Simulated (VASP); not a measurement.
# KScSe2 in VASP: notebook, part 2 of 2

VASP 6.6.1.

### Step 4. Single point, r2SCAN+rVV10

This run uses another cell than the first one, of 26.07 Å³/atom.

POSCAR

```
KScSe2
1.0
    4.1501713453      0.0000000000      0.0000000000
    0.0000000000      4.1501713453      0.0000000000
    0.0000000000      0.0000000000     12.1077742683
K Se Sc
2 4 2
Direct
    0.5000000000      0.0000000000      0.8912134430
    0.0000000000      0.5000000000      0.1087865570
    0.5000000000      0.0000000000      0.1734903973
    0.0000000000      0.5000000000      0.3967921500
    0.5000000000      0.0000000000      0.6032078500
    0.0000000000      0.5000000000      0.8265096027
    0.5000000000      0.0000000000      0.3744049102
    0.0000000000      0.5000000000      0.6255950898
```

INCAR.step1

```
SYSTEM = KScSe2
PREC = Accurate ; ENCUT = 520
ISMEAR = -1 ; SIGMA = 0.03
LREAL = .False. ; LASPH = .True.
NELM = 80 ; NBANDS = 42
GGA = PE ; ALGO = Normal
EDIFF = 1E-4 ; LWAVE = .True.
LCHARG = .False.
```

INCAR.step2

```
SYSTEM = KScSe2
PREC = Accurate ; ENCUT = 520
EDIFF = 1E-6 ; ISMEAR = -1
SIGMA = 0.03 ; LREAL = .False.
LASPH = .True. ; NELM = 80
ALGO = Normal ; ISIF = 2
LWAVE = .False. ; LCHARG = .True.
METAGGA = R2SCAN ; LMIXTAU = .True.
LUSE_VDW = .True. ; IVDW_NL = 2
BPARAM = 11.95 ; CPARAM = 0.0093
LELF = .True. ; LVHAR = .True.
NBANDS = 42 ; ISTART = 1
```

KPOINTS

```
regular mesh
0
Gamma
  6 6 2
  0 0 0
```

Potentials or basis: VASP PAW PBE potentials, release 64 (K_sv, Se, Sc_sv).

Run with:

```sh
$ cat potpaw_PBE.64/K_sv/POTCAR potpaw_PBE.64/Se/POTCAR potpaw_PBE.64/Sc_sv/POTCAR > POTCAR
$ cp INCAR.step1 INCAR
$ mpirun -np 1 vasp_std > vasp.out
$ cp INCAR.step2 INCAR
$ mpirun -np 1 vasp_std > vasp.out
```

OUTCAR:

```text
SYSTEM = KScSe2
   PREC = Accurate
   ENCUT = 520
   EDIFF = 1E-6
   ISMEAR = -1
   LREAL = .False.
   LASPH = .True.
   NELM = 80
   ISIF = 2
   METAGGA = R2SCAN
   IVDW_NL = 2
   BPARAM = 11.95
   ISTART = 1

 ion  position               nearest neighbor table
   1  0.500  0.000  0.891-   6 3.04   6 3.04   6 3.04   6 3.04
   2  0.000  0.500  0.109-   3 3.04   3 3.04   3 3.04   3 3.04
   3  0.500  0.000  0.173-   7 2.43   2 3.04   2 3.04   2 3.04   2 3.04
   4  0.000  0.500  0.397-   8 2.77   7 2.95   7 2.95   7 2.95   7 2.95
   5  0.500  0.000  0.603-   7 2.77   8 2.95   8 2.95   8 2.95   8 2.95
   6  0.000  0.500  0.827-   8 2.43   1 3.04   1 3.04   1 3.04   1 3.04
   7  0.500  0.000  0.374-   3 2.43   5 2.77   4 2.95   4 2.95   4 2.95   4 2.95
   8  0.000  0.500  0.626-   6 2.43   4 2.77   5 2.95   5 2.95   5 2.95   5 2.95

  LATTYP: Found a simple tetragonal cell.
 ALAT       =     4.1501713453
 C/A-ratio  =     2.9174155139

  Lattice vectors:

 A1 = (   4.1501713453,   0.0000000000,   0.0000000000)
 A2 = (   0.0000000000,   4.1501713453,   0.0000000000)
 A3 = (   0.0000000000,   0.0000000000,  12.1077742683)

Analysis of symmetry for initial positions (statically):
=====================================================================
 Subroutine PRICEL returns:
 Original cell was already a primitive cell.

 Routine SETGRP: Setting up the symmetry group for a
 simple tetragonal supercell.

 Subroutine GETGRP returns: Found 16 space group operations
 (whereof  8 operations were pure point group operations)
 out of a pool of 16 trial point group operations.

The static configuration has the point symmetry D_2d.
 The point group associated with its full space group is D_4h.

Analysis of symmetry for dynamics (positions and initial velocities):
=====================================================================
 Subroutine PRICEL returns:
 Original cell was already a primitive cell.

 Routine SETGRP: Setting up the symmetry group for a
 simple tetragonal supercell.

[... 137 lines left out ...]
   METAGGA = R2SCAN    functional components
   LHFCALC =     F    Hartree Fock is set to
   AEXX    =    0.0000 exact exchange contribution
   IVDW_NL    =     2    kernel type
   BPARAM     =11.9500
   IVDW    =     0    specifies the selected vdW correction
   LEPSILON=     F    determine dielectric tensor
   LRPA    =     F    only Hartree local field effects (RPA)
 non-spin polarized calculation
  energy-cutoff  :      520.00
  volume of cell :      208.54
 maximum number of plane-waves:      5672
 NGX is ok and might be reduce to    32
   NGX = 15   NGY = 15   NGZ = 45

 number of electron      63.9999995 magnetization

 Free energy of the ion-electron system (eV)
  ---------------------------------------------------
  ext. energy  EPLUGINS =         0.00000000
  ---------------------------------------------------
  free energy    TOTEN  =      -103.32200381 eV

  energy without entropy =     -103.32200044  energy(sigma->0) =     -103.32200212

 E-fermi :   2.1219     XC(G=0):  -9.4954

 val. band max:        1.8295566387   @ k =   0.0000   0.0000   0.5000
 cond. band min:       2.3995151310   @ k =   0.0000   0.0000   0.0000
 fundamental gap:      0.5699584924
 Fermi energy:         2.1219015222

 k-point     1 :       0.0000    0.0000    0.0000
  band No.  band energies     occupation
      1     -50.1339      2.00000
      2     -50.1327      2.00000
      3     -28.2907      2.00000
      4     -28.2614      2.00000
      5     -27.8281      2.00000
      6     -27.8281      2.00000
[... 889 lines left out ...]
     41       4.7168      0.00000
     42       4.7168      0.00000

------------------------ aborting loop because EDIFF is reached ----------------------------------------

  FORCE on cell =-STRESS in cart. coord.  units (eV):
  Direction    XX          YY          ZZ          XY          YZ          ZX
  --------------------------------------------------------------------------------------
  -------------------------------------------------------------------------------------
  Total        0.2734864      0.2734864      0.4665182      0.0000000      0.0000000      0.0000000
  in kB        2.1011158      2.1011158      3.5841225      0.0000000      0.0000000      0.0000000
  external PRESSURE =       2.5954514 kB  Pullay stress =       0.0000000 kB

 VOLUME and BASIS-vectors are now :
 -----------------------------------------------------------------------------
  energy-cutoff  :      520.00
  volume of cell :      208.54
      direct lattice vectors                 reciprocal lattice vectors
     4.150171345  0.000000000  0.000000000     0.240953907  0.000000000  0.000000000
     0.000000000  4.150171345  0.000000000     0.000000000  0.240953907  0.000000000
     0.000000000  0.000000000 12.107774268     0.000000000  0.000000000  0.082591563

 POSITION                                       TOTAL-FORCE (eV/Angst)
 -----------------------------------------------------------------------------------
      2.07509      0.00000     10.79061        -0.000000      0.000000      0.008604
      0.00000      2.07509      1.31716         0.000000      0.000000     -0.008604
      2.07509      0.00000      2.10058         0.000000      0.000000     -0.049635
      0.00000      2.07509      4.80427         0.000000      0.000000     -0.015707
      2.07509      0.00000      7.30350         0.000000      0.000000      0.015707
      0.00000      2.07509     10.00719         0.000000     -0.000000      0.049635
      2.07509      0.00000      4.53321         0.000000      0.000000      0.034300
      0.00000      2.07509      7.57456         0.000000      0.000000     -0.034300
 -----------------------------------------------------------------------------------
    total drift:                                0.000000      0.000000     -0.000000

  FREE ENERGIE OF THE ION-ELECTRON SYSTEM (eV)
  ---------------------------------------------------
  free  energy   TOTEN  =      -103.3220038081 eV

  energy  without entropy=     -103.3220004385  energy(sigma->0) =     -103.32200212
```

OUTCAR.step1:

```text
SYSTEM = KScSe2
   PREC = Accurate
   ENCUT = 520
   ISMEAR = -1
   LREAL = .False.
   LASPH = .True.
[... 1140 lines left out ...]
      0.00000      2.07509     10.00719         0.000000     -0.000000      0.079070
      2.07509      0.00000      4.53321         0.000000      0.000000      0.105619
      0.00000      2.07509      7.57456         0.000000      0.000000     -0.105619
 -----------------------------------------------------------------------------------
    total drift:                                0.000000      0.000000      0.000000

  FREE ENERGIE OF THE ION-ELECTRON SYSTEM (eV)
  ---------------------------------------------------
  free  energy   TOTEN  =       -39.6084505578 eV

  energy  without entropy=      -39.6083362415  energy(sigma->0) =      -39.60839340
```

OSZICAR.step1:

```text
N       E                     dE             d eps       ncg     rms          rms(c)
DAV:   1     0.850013940678E+03    0.85001E+03   -0.27255E+04  1680   0.141E+03
DAV:   2     0.759188156261E+02   -0.77410E+03   -0.75441E+03  1752   0.474E+02
DAV:   3    -0.383510725849E+02   -0.11427E+03   -0.10942E+03  2742   0.168E+02
DAV:   4    -0.456734368890E+02   -0.73224E+01   -0.72869E+01  2680   0.431E+01
DAV:   5    -0.460649331899E+02   -0.39150E+00   -0.39104E+00  3088   0.893E+00    0.138E+01
DAV:   6    -0.397133668178E+02    0.63516E+01   -0.15530E+01  2504   0.263E+01    0.663E+00
DAV:   7    -0.396472719175E+02    0.66095E-01   -0.23736E+00  2490   0.692E+00    0.407E+00
DAV:   8    -0.396505324536E+02   -0.32605E-02   -0.47777E-01  2598   0.574E+00    0.197E+00
DAV:   9    -0.396341424486E+02    0.16390E-01   -0.28704E-01  2574   0.499E+00    0.110E+00
DAV:  10    -0.396077651600E+02    0.26377E-01   -0.73294E-02  2556   0.283E+00    0.258E-01
DAV:  11    -0.396082371818E+02   -0.47202E-03   -0.81352E-03  2808   0.576E-01    0.139E-01
DAV:  12    -0.396086819458E+02   -0.44476E-03   -0.14862E-03  2308   0.221E-01    0.104E-01
DAV:  13    -0.396084123132E+02    0.26963E-03   -0.33417E-04  1870   0.207E-01    0.264E-02
DAV:  14    -0.396084505578E+02   -0.38245E-04   -0.16675E-04  1328   0.880E-02
   1 F= -.39608451E+02 E0= -.39608393E+02  d E =-.114316E-03
```

Wall time 8 min (1 thread of Intel Xeon Platinum 8488C (Sapphire Rapids), shared host); peak memory 0.73 GiB.

What came out:

```
Free energy            : -103.3220 eV
Pressure               : 0.3 GPa
Largest force          : 0.050 eV/Å
Band gap on the k mesh : 0.57 eV
```

Forces on the atoms (eV/Å):
```
K    0.000  0.000  0.009
K    0.000  0.000 -0.009
Se   0.000  0.000 -0.050
Se   0.000  0.000 -0.016
Se   0.000  0.000  0.016
Se   0.000  0.000  0.050
Sc   0.000  0.000  0.034
Sc   0.000  0.000 -0.034
```

Stress tensor (GPa, compression positive):
```
0.21 0.00 0.00
0.00 0.21 0.00
0.00 0.00 0.36
```

Caveat: the PAW data sets were made with another functional, which shifts forces and pressure a little. A k mesh can miss the band edges.

### Step 5. Summary

| level | cell | k mesh | smearing | gap on the mesh (eV) | pressure (GPa) | largest force (eV/Å) |
| --- | --- | --- | --- | --- | --- | --- |
| PBEsol | a = 4.114, b = 4.114, c = 12.129 Å, 8 atoms, atomic positions A | 6 × 6 × 2 | fermi-dirac 0.03 eV | 0.17 | 0.2 | 0.02 |
| PBEsol | a = 4.126, b = 4.125, c = 12.100 Å, angles 90.1, 89.8, 90.2°, 8 atoms, atomic positions B | 4 × 4 × 2 | fermi-dirac 0.05 eV | 0.28 | 0.2 | 0.02 |
| r2SCAN+rVV10 | a = 4.150, b = 4.150, c = 12.108 Å, 8 atoms, atomic positions C | 6 × 6 × 2 | fermi-dirac 0.03 eV | 0.57 | 0.3 | 0.05 |

Alike in all rows: task single point; potentials or basis VASP PAW PBE potentials, release 64 (K_sv, Se, Sc_sv); no spin polarisation; cutoff (eV) 520.

Caveats: the PAW data sets were made with another functional, which shifts forces and pressure a little.

Absolute energies hang on the potentials; compare differences alone.
